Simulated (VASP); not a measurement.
# MgO in VASP: further runs, part 2 of 2

VASP 6.6.1. The steps go on from the part before.

### 3 Single point, PBE

File INCAR:

```
  PREC = Accurate
  ENCUT = 520
  EDIFF = 1E-6
  ISMEAR = 0
  SIGMA = 0.02
  LREAL = False
  LASPH = True
  NELM = 120
  ALGO = Normal
  ISIF = 2
  LWAVE = False
  LCHARG = True
  LDIPOL = True
  IDIPOL = 3
  DIPOL = 0.5 0.5 0.500
  GGA = PE
  LELF = True
  LVHAR = True
  LVACPOTAV = True
  NBANDS = 11
  GGA_COMPAT = False
  NELMDL = -8
```

File KPOINTS:

```
regular mesh
0
Gamma
  9 9 1
```

File POSCAR:

```
MgO
1.0
    3.3018696826      0.0000000000      0.0000000000
   -1.6509348413      2.8595030251      0.0000000000
    0.0000000000      0.0000000000     28.0000000000
Mg O
1 1
Direct
    0.3333333333      0.6666666667      0.5000000000
    0.6666666667      0.3333333333      0.5000000000
```

Potentials or basis: VASP PAW PBE potentials, release 64 (Mg, O).

Run with:

```
$ cat potpaw_PBE.64/Mg/POTCAR potpaw_PBE.64/O/POTCAR > POTCAR
$ mpirun -np 1 vasp_std > vasp.out
```

OUTCAR:

```text
PREC = Accurate
   ENCUT = 520
   EDIFF = 1E-6
   ISMEAR = 0
   LREAL = False
   LASPH = True
   NELM = 120
   ISIF = 2
   GGA = PE
   NELMDL = -8

 ion  position               nearest neighbor table
   1  0.333  0.667  0.500-   2 1.91   2 1.91   2 1.91
   2  0.667  0.333  0.500-   1 1.91   1 1.91   1 1.91

  LATTYP: Found a hexagonal cell.
 ALAT       =     3.3018696826
 C/A-ratio  =     8.4800439422

  Lattice vectors:

 A1 = (   3.3018696826,   0.0000000000,   0.0000000000)
 A2 = (  -1.6509348413,   2.8595030251,   0.0000000000)
 A3 = (   0.0000000000,   0.0000000000,  28.0000000000)

Analysis of symmetry for initial positions (statically):
=====================================================================
 Subroutine PRICEL returns:
 Original cell was already a primitive cell.

 Routine SETGRP: Setting up the symmetry group for a
 hexagonal supercell.

 Subroutine GETGRP returns: Found 12 space group operations
 (whereof 12 operations were pure point group operations)
 out of a pool of 24 trial point group operations.

The static configuration has the point symmetry D_3h.

Analysis of symmetry for dynamics (positions and initial velocities):
=====================================================================
 Subroutine PRICEL returns:
 Original cell was already a primitive cell.

 Routine SETGRP: Setting up the symmetry group for a
 hexagonal supercell.

 Subroutine GETGRP returns: Found 12 space group operations
 (whereof 12 operations were pure point group operations)
 out of a pool of 24 trial point group operations.

The dynamic configuration has the point symmetry D_3h.

 Subroutine INISYM returns: Found 12 space group operations
 (whereof 12 operations are pure point group operations),
 and found     1 'primitive' translations

----------------------------------------------------------------------------------------

                                     Primitive cell

  volume of cell :     264.3678

  direct lattice vectors                    reciprocal lattice vectors
     3.301869683  0.000000000  0.000000000     0.302858712  0.174855559  0.000000000
[... 109 lines left out ...]
 NGX is ok and might be reduce to    28
   NGX = 13   NGY = 13   NGZ =105

 dipolmoment           0.000000      0.000000      0.000000 electrons x Angstroem

 number of electron       7.9999996 magnetization

 dipolmoment           0.000000      0.000000     -0.000000 electrons x Angstroem

 Free energy of the ion-electron system (eV)
  ---------------------------------------------------
  ext. energy  EPLUGINS =         0.00000000
  ---------------------------------------------------
  free energy    TOTEN  =       -10.98190877 eV

  energy without entropy =      -10.98190877  energy(sigma->0) =      -10.98190877

 E-fermi :  -4.8197     XC(G=0):  -1.3527

 val. band max:       -4.9493708539   @ k =   0.3333   0.3333   0.0000
 cond. band min:      -1.5823878411   @ k =   0.0000   0.0000   0.0000
 fundamental gap:      3.3669830128
 Fermi energy:        -4.8197005397

 k-point     1 :       0.0000    0.0000    0.0000
  band No.  band energies     occupation
      1     -20.2899      2.00000
      2      -5.8995      2.00000
      3      -5.2816      2.00000
      4      -5.2816      2.00000
      5      -1.5824      0.00000
      6       0.0632      0.00000
      7       0.5741      0.00000
      8       0.9182      0.00000
      9       0.9603      0.00000
     10       1.7987      0.00000
     11       1.8514      0.00000
[... 141 lines left out ...]
 k-point    12 :       0.3333    0.3333    0.0000
  band No.  band energies     occupation
      1     -19.8334      2.00000
      2      -6.6285      2.00000
      3      -6.5427      2.00000
      4      -4.9494      2.00000
      5       3.6816      0.00000
      6       4.0310      0.00000
      7       4.1891      0.00000
      8       4.4882      0.00000
      9       5.4324      0.00000
     10       6.0967      0.00000
     11       6.6500      0.00000

------------------------ aborting loop because EDIFF is reached ----------------------------------------

  FORCE on cell =-STRESS in cart. coord.  units (eV):
  Direction    XX          YY          ZZ          XY          YZ          ZX
  --------------------------------------------------------------------------------------
  -------------------------------------------------------------------------------------
  Total       -0.0435499     -0.0435499     -0.0220272      0.0000000      0.0000000      0.0000000
  in kB       -0.2639305     -0.2639305     -0.1334937      0.0000000      0.0000000      0.0000000
  external PRESSURE =      -0.2204515 kB  Pullay stress =       0.0000000 kB

 VOLUME and BASIS-vectors are now :
 -----------------------------------------------------------------------------
  energy-cutoff  :      520.00
  volume of cell :      264.37
      direct lattice vectors                 reciprocal lattice vectors
     3.301869683  0.000000000  0.000000000     0.302858712  0.174855559  0.000000000
    -1.650934841  2.859503025  0.000000000     0.000000000  0.349711118  0.000000000
     0.000000000  0.000000000 28.000000000     0.000000000  0.000000000  0.035714286

 POSITION                                       TOTAL-FORCE (eV/Angst)
 -----------------------------------------------------------------------------------
     -0.00000      1.90634     14.00000         0.000000     -0.000000      0.000000
      1.65093      0.95317     14.00000        -0.000000      0.000000      0.000000
 -----------------------------------------------------------------------------------
    total drift:                                0.000000     -0.000000      0.000000

  FREE ENERGIE OF THE ION-ELECTRON SYSTEM (eV)
  ---------------------------------------------------
  free  energy   TOTEN  =       -10.9819087743 eV

  energy  without entropy=      -10.9819087743  energy(sigma->0) =      -10.98190877

 vacuum level on the upper side and lower side of the slab         0.588         0.588
```

OSZICAR:

```text
N       E                     dE             d eps       ncg     rms          rms(c)
DAV:   1     0.666469952331E+02    0.66647E+02   -0.24908E+03   288   0.456E+02
DAV:   2    -0.342067742234E+01   -0.70068E+02   -0.62376E+02   400   0.982E+01
DAV:   3    -0.141385817796E+02   -0.10718E+02   -0.10702E+02   335   0.542E+01
[... 16 lines left out ...]
DAV:  20    -0.109818863128E+02   -0.71466E-04   -0.60316E-06   273   0.622E-03    0.739E-04
DAV:  21    -0.109818959190E+02   -0.96062E-05   -0.28621E-07   319   0.267E-03    0.109E-03
DAV:  22    -0.109819062258E+02   -0.10307E-04   -0.32830E-07   282   0.268E-03    0.424E-04
DAV:  23    -0.109819083409E+02   -0.21151E-05   -0.79638E-08   308   0.128E-03    0.278E-04
DAV:  24    -0.109819087743E+02   -0.43349E-06   -0.18577E-08   311   0.581E-04
   1 F= -.10981909E+02 E0= -.10981909E+02  d E =-.154528E-21
```

stdout:

```text
POSCAR found type information on POSCAR MgO
 POSCAR found :  2 types and       2 ions
 scaLAPACK will be used
 LDA part: xc-table for (Slater+PW92), standard interpolation
 POSCAR, INCAR and KPOINTS ok, starting setup
 FFT: planning ... GRIDC
 FFT: planning ... GRID_SOFT
 FFT: planning ... GRID
 WAVECAR not read
 entering main loop
 -----------------------------------------------------------------------------
|                                                                             |
|           W    W    AA    RRRRR   N    N  II  N    N   GGGG   !!!           |
|           W    W   A  A   R    R  NN   N  II  NN   N  G    G  !!!           |
|           W    W  A    A  R    R  N N  N  II  N N  N  G       !!!           |
|           W WW W  AAAAAA  RRRRR   N  N N  II  N  N N  G  GGG   !            |
|           WW  WW  A    A  R   R   N   NN  II  N   NN  G    G                |
|           W    W  A    A  R    R  N    N  II  N    N   GGGG   !!!           |
|                                                                             |
|     Did not find any points to average over, which means that no vacuum     |
|     field-free region was found. Please increase the size of  your cell     |
|     in the dimension of the dipole correction to obtain accurate            |
|     workfunction values.                                                    |
|                                                                             |
 -----------------------------------------------------------------------------
```

Wall time 74 s (1 thread of Intel Xeon Platinum 8259CL at 2.50GHz (Skylake/Cascade Lake), shared host); peak memory 0.4 GiB.

Results:

* Free energy: -10.9819 eV
* Band gap on the k mesh: 3.37 eV (least direct gap 3.70 eV)

Levels at points of the mesh, in eV from the valence-band top:
```tsv
k point	band 2	band 3	band 4	band 5	band 6	band 7
(0.00, 0.00, 0.00)	-0.95	-0.33	-0.33	3.37	5.01	5.52
```

### 4 Single point, PBE

File INCAR:

```
SYSTEM = MgO
PREC = Accurate ; ENCUT = 520
EDIFF = 1E-6 ; ISMEAR = 0
SIGMA = 0.02 ; LREAL = .FALSE.
LASPH = .TRUE. ; NELM = 120
ALGO = Normal ; ISIF = 2
LWAVE = .FALSE. ; LCHARG = .TRUE.
LDIPOL = .TRUE. ; IDIPOL = 3
DIPOL = 0.5 0.5 0.500 ; GGA = PE
LELF = .TRUE. ; LVHAR = .TRUE.
LVACPOTAV = .TRUE. ; NBANDS = 11
GGA_COMPAT = .FALSE. ; NELMDL = -8
```

File KPOINTS:

```
Automatic mesh
0
G
  9 9 1
  0 0 0
```

File POSCAR:

```
MgO
1.0
    3.3018696826      0.0000000000      0.0000000000
   -1.6509348413      2.8595030251      0.0000000000
    0.0000000000      0.0000000000     28.0000000000
Mg O
1 1
Direct
    0.3333333333      0.6666666667      0.5000003361
    0.6666666667      0.3333333333      0.4999996639
```

Potentials or basis: VASP PAW PBE potentials, release 64 (Mg, O).

Run with:

```
$ cat potpaw_PBE.64/Mg/POTCAR potpaw_PBE.64/O/POTCAR > POTCAR
$ mpirun -np 1 vasp_std > vasp.out
```

OUTCAR:

```text
SYSTEM = MgO
   PREC = Accurate
   ENCUT = 520
   EDIFF = 1E-6
   ISMEAR = 0
   LREAL = .FALSE.
   LASPH = .TRUE.
   NELM = 120
   ISIF = 2
   GGA = PE
   NELMDL = -8

 ion  position               nearest neighbor table
   1  0.333  0.667  0.500-   2 1.91   2 1.91   2 1.91
   2  0.667  0.333  0.500-   1 1.91   1 1.91   1 1.91

  LATTYP: Found a hexagonal cell.
 ALAT       =     3.3018696826
 C/A-ratio  =     8.4800439422

  Lattice vectors:

 A1 = (   3.3018696826,   0.0000000000,   0.0000000000)
 A2 = (  -1.6509348413,   2.8595030251,   0.0000000000)
 A3 = (   0.0000000000,   0.0000000000,  28.0000000000)

Analysis of symmetry for initial positions (statically):
=====================================================================
 Subroutine PRICEL returns:
 Original cell was already a primitive cell.

 Routine SETGRP: Setting up the symmetry group for a
 hexagonal supercell.

 Subroutine GETGRP returns: Found 12 space group operations
 (whereof 12 operations were pure point group operations)
 out of a pool of 24 trial point group operations.

The static configuration has the point symmetry D_3h.
[... 164 lines left out ...]
      3      -5.2816      2.00000
      4      -5.2816      2.00000
      5      -1.5824      0.00000
      6       0.0632      0.00000
      7       0.5741      0.00000
      8       0.9182      0.00000
      9       0.9603      0.00000
     10       1.7987      0.00000
     11       1.8514      0.00000
[... 141 lines left out ...]
 k-point    12 :       0.3333    0.3333    0.0000
  band No.  band energies     occupation
      1     -19.8334      2.00000
      2      -6.6285      2.00000
      3      -6.5427      2.00000
      4      -4.9494      2.00000
      5       3.6816      0.00000
      6       4.0310      0.00000
      7       4.1891      0.00000
      8       4.4882      0.00000
      9       5.4324      0.00000
     10       6.0967      0.00000
     11       6.6500      0.00000

------------------------ aborting loop because EDIFF is reached ----------------------------------------

  FORCE on cell =-STRESS in cart. coord.  units (eV):
  Direction    XX          YY          ZZ          XY          YZ          ZX
  --------------------------------------------------------------------------------------
  -------------------------------------------------------------------------------------
  Total       -0.0435502     -0.0435502     -0.0220276      0.0000000      0.0000000      0.0000000
  in kB       -0.2639318     -0.2639318     -0.1334962      0.0000000      0.0000000      0.0000000
  external PRESSURE =      -0.2204533 kB  Pullay stress =       0.0000000 kB

 VOLUME and BASIS-vectors are now :
 -----------------------------------------------------------------------------
  energy-cutoff  :      520.00
  volume of cell :      264.37
      direct lattice vectors                 reciprocal lattice vectors
     3.301869683  0.000000000  0.000000000     0.302858712  0.174855559  0.000000000
    -1.650934841  2.859503025  0.000000000     0.000000000  0.349711118  0.000000000
     0.000000000  0.000000000 28.000000000     0.000000000  0.000000000  0.035714286

 POSITION                                       TOTAL-FORCE (eV/Angst)
 -----------------------------------------------------------------------------------
     -0.00000      1.90634     14.00001         0.000000      0.000000      0.000000
      1.65093      0.95317     13.99999        -0.000000     -0.000000      0.000000
 -----------------------------------------------------------------------------------
    total drift:                                0.000000     -0.000000      0.013507

  FREE ENERGIE OF THE ION-ELECTRON SYSTEM (eV)
  ---------------------------------------------------
  free  energy   TOTEN  =       -10.9819088220 eV

  energy  without entropy=      -10.9819088220  energy(sigma->0) =      -10.98190882

 vacuum level on the upper side and lower side of the slab         0.588         0.588
```

stdout:

```text
POSCAR found type information on POSCAR MgO
 POSCAR found :  2 types and       2 ions
 scaLAPACK will be used
 LDA part: xc-table for (Slater+PW92), standard interpolation
 POSCAR, INCAR and KPOINTS ok, starting setup
 FFT: planning ... GRIDC
 FFT: planning ... GRID_SOFT
 FFT: planning ... GRID
 WAVECAR not read
 entering main loop
 -----------------------------------------------------------------------------
|                                                                             |
|           W    W    AA    RRRRR   N    N  II  N    N   GGGG   !!!           |
|           W    W   A  A   R    R  NN   N  II  NN   N  G    G  !!!           |
|           W    W  A    A  R    R  N N  N  II  N N  N  G       !!!           |
|           W WW W  AAAAAA  RRRRR   N  N N  II  N  N N  G  GGG   !            |
|           WW  WW  A    A  R   R   N   NN  II  N   NN  G    G                |
|           W    W  A    A  R    R  N    N  II  N    N   GGGG   !!!           |
|                                                                             |
|     Did not find any points to average over, which means that no vacuum     |
|     field-free region was found. Please increase the size of  your cell     |
|     in the dimension of the dipole correction to obtain accurate            |
|     workfunction values.                                                    |
|                                                                             |
 -----------------------------------------------------------------------------
```

It took 73 s on 1 thread of Intel Xeon Platinum 8259CL at 2.50GHz (Skylake/Cascade Lake), shared host; peak memory 0.39 GiB.

Results:

```yaml
Free_energy: -10.9819 eV
Band_gap_on_the_k_mesh: 3.37 eV (least direct gap 3.70 eV)
```
